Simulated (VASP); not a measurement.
B2SbAs: single point with r2SCAN

The system is B2SbAs.

```xyz
4
Lattice="1.7774 1.0262 5.8121 -1.7774 1.0262 5.8121 0.0000 -2.0524 5.8121" Properties=species:S:1:pos:R:3 pbc="T T T"
As    0.0000    0.0000    0.0231
Sb    0.0000    0.0000    8.7052
B     0.0000    0.0000   10.9847
B     0.0000    0.0000    2.0822
```

```
Program             : VASP 6.6.1
Task                : single point
Functional          : r2SCAN
Potentials or basis : VASP PAW PBE potentials, release 64 (As, Sb, B)
Cutoff              : 550 eV
k mesh              : 4 × 4 × 4
Occupations         : gaussian, width 0.01 eV
Spin                : no spin polarisation
```

| Quantity | Value |
| --- | --- |
| Pressure | 0.5 GPa |
| Largest force | 0.066 eV/Å |
| Band gap on the k mesh | 0.94 eV (least direct gap 1.59 eV) |

Forces on the atoms (eV/Å):
```
As   0.000  0.000  0.016
Sb   0.000  0.000 -0.028
B    0.000  0.000  0.066
B    0.000  0.000 -0.053
```

Stress tensor (GPa, compression positive):
```
 1.05  0.00  0.00
 0.00  1.05  0.00
 0.00  0.00 -0.55
```

Levels at points of the mesh, in eV from the valence-band top:
```tsv
k point	band 6	band 7	band 8	band 9	band 10	band 11
(0.00, 0.00, 0.00)	-0.32	0.00	0.00	1.59	2.95	2.95
(0.50, 0.00, 0.00)	-4.72	-3.80	-2.91	1.65	2.54	5.13
(0.50, 0.50, 0.00)	-4.33	-2.02	-1.91	0.94	1.24	2.33
(0.50, 0.50, 0.50)	-1.96	-0.77	-0.77	1.62	3.36	3.93
```

Run time: 2 min on 1 thread of Intel Xeon 8481C (shared host), peak memory 0.36 GiB.

Caveat: the k points lie up to 0.52 Å⁻¹ apart; the PAW data sets were made with another functional, which shifts forces and pressure a little; spin-orbit coupling is left out, which moves the levels of the heavy elements. A k mesh can miss the band edges.
